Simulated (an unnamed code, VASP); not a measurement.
**CaMg in VASP and in the unnamed code**

```
Ca Mg
1.0
     3.31807    0.00000    0.00000
     0.00000    3.31807    0.00000
     0.00000    0.00000    4.38218
Ca Mg
1 1
Direct
  0.00000 0.00000 0.00000
  0.50000 0.50000 0.50000
```

Alike in both runs: task single point; functional LDA; k mesh 14 × 14 × 14; occupations gaussian, width 0.15 eV; no spin polarisation.

|  | VASP | unnamed code |
| --- | --- | --- |
| version | VASP 6.6.1 | unnamed code |
| potentials or method | VASP PAW LDA potentials, release 64 (Ca_sv, Mg) | scalar-relativistic, plane waves, PAW |
| plane-wave cutoff (eV) | 520 | 520 |
| valence electrons in the cell | 12 | 20 |

VASP gave:

| Quantity | Value |
| --- | --- |
| gap on the k mesh at the Fermi level (eV) | none |
| pressure (GPa) | 6.6 |
| traceless stress, the component that is largest in VASP (GPa) | -1.30 |

Q: Which values does the unnamed code return?

A: gap on the k mesh at the Fermi level (eV): none; pressure (GPa): 6.7; traceless stress, the component that is largest in VASP (GPa): -1.29.

LDA's correlation is that of Perdew and Zunger in VASP and of Perdew and Wang (1992) in the unnamed code. A gap of «none» marks a metal or a gap that the smearing closes. VASP's potentials hold 12 valence electrons a cell and the unnamed code's 20, so a difference there can come from the potentials and not from the codes.

Cost of the runs:

|  | VASP | unnamed code |
| --- | --- | --- |
| wall time | not given | 7.5 s |
| run on | 1 core | 1 thread |
| processor | Intel Xeon 6975P-C (Granite Rapids) | Intel Xeon Platinum 8488C (Sapphire Rapids) |
| launch command | `mpirun -np 1 vasp_std > vasp.out` | `dft run input.yaml --threads 1 --pin off --max-ram 2048MiB --backend cpu --events-out ev --progress --plain --runs-dir out` |

Each run was timed once on a shared host, so it is rough. A run may also have computed things that aren't shown. The unnamed code was a development build.
